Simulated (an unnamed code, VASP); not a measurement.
**AgCl: VASP beside the unnamed code**

The input INCAR:

```
SYSTEM = AgCl
  ALGO = Normal
  EDIFF = 1E-6
  ENCUT = 520
  GGA = PE
  ISIF = 2
  ISMEAR = 0
  LASPH = .TRUE.
  LCHARG = .FALSE.
  LREAL = .FALSE.
  LWAVE = .FALSE.
  NBANDS = 66
  NELM = 80
  PREC = Accurate
  SIGMA = 0.05
```

The input KPOINTS:

```
k-points
0
G
  7 5 3
  0 0 0
```

File POSCAR:

```
AgCl
1.0
    0.0000000000     -3.9680551249      0.0000000000
    0.2747307082      0.0000000000     -5.6051095939
   11.9844738158      0.0000000000     -1.2769599808
Ag Cl
6 6
Direct
    0.7500000000      0.4996047791      0.7500991820
    0.7500000000      0.7218047791      0.0834325153
    0.7500000000      0.6107047791      0.4167658486
    0.2500000000     -0.0550936691      0.9165341514
    0.2500000000      0.1671063309      0.2498674847
    0.2500000000      0.0560063309      0.5832008180
    0.2500000000      0.4447763774      0.9166318913
    0.2500000000      0.6669763774      0.2499652247
    0.2500000000      0.5558763774      0.5832985580
    0.7500000000     -0.0002652674      0.7500014420
    0.7500000000      0.2219347326      0.0833347753
    0.7500000000      0.1108347326      0.4166681087
```

Input for the unnamed code:

```yaml
crystal:
  lattice:
    - [0.0, -3.9680551249, 0.0]
    - [0.2747307082, 0.0, -5.6051095939]
    - [11.9844738158, 0.0, -1.2769599808]
  atoms:
    - { symbol: Ag, position: [0.75, 0.4996047791, 0.750099182] }
    - { symbol: Ag, position: [0.75, 0.7218047791, 0.0834325153] }
    - { symbol: Ag, position: [0.75, 0.6107047791, 0.4167658486] }
    - { symbol: Ag, position: [0.25, -0.0550936691, 0.9165341514] }
    - { symbol: Ag, position: [0.25, 0.1671063309, 0.2498674847] }
    - { symbol: Ag, position: [0.25, 0.0560063309, 0.583200818] }
    - { symbol: Cl, position: [0.25, 0.4447763774, 0.9166318913] }
    - { symbol: Cl, position: [0.25, 0.6669763774, 0.2499652247] }
    - { symbol: Cl, position: [0.25, 0.5558763774, 0.583298558] }
    - { symbol: Cl, position: [0.75, -0.0002652674, 0.750001442] }
    - { symbol: Cl, position: [0.75, 0.2219347326, 0.0833347753] }
    - { symbol: Cl, position: [0.75, 0.1108347326, 0.4166681087] }
basis:
  ecutwfc: 420
kpoints:
  mp_grid: { grid: [7, 5, 3] }
hamiltonian:
  xc: pbe
scf:
  occupations: { method: gaussian, width: 0.05 }
output:
  forces: true
  stress: true
  eigenvalues: true
```

Alike in both runs: task single point; functional PBE; k mesh 7 × 5 × 3; occupations gaussian, width 0.05 eV; no spin polarisation.

|  | VASP | unnamed code |
| --- | --- | --- |
| version | VASP 6.6.1 | unnamed code |
| potentials or method | VASP PAW PBE potentials, release 64 (Ag, Cl) | scalar-relativistic, plane waves, PAW |
| plane-wave cutoff (eV) | 520 | 420 |
| valence electrons in the cell | 108 | 156 |

|  | VASP | unnamed code | unnamed code less VASP |
| --- | --- | --- | --- |
| gap on the k mesh at the Fermi level (eV) | none | none | - |
| pressure (GPa) | -0.4 | -0.3 | +0.13 |
| traceless stress, the component that is largest in VASP (GPa) | -1.40 | -1.39 | +0.009 |
| rms of the force components (eV/Å) | 0.362 | 0.362 | -0.0002 |

Atom by atom the forces differ by 0.001 eV/Å (rms over components). A gap of «none» marks a metal or a gap that the smearing closes. VASP's potentials hold 108 valence electrons a cell and the unnamed code's 156, so a difference there can come from the potentials and not from the codes.

Time and hardware:

- unnamed code: 19 s of wall time on 2 threads of an Arm Neoverse V1, started by `dft run input.yaml --threads 2 --pin off --max-ram 5120MiB --backend cpu --events-out ev --progress --plain --runs-dir out`.

Each time is that of a single run on a host shared with other jobs, which can slow it. A run may also have computed things that aren't shown. The unnamed code was a development build.
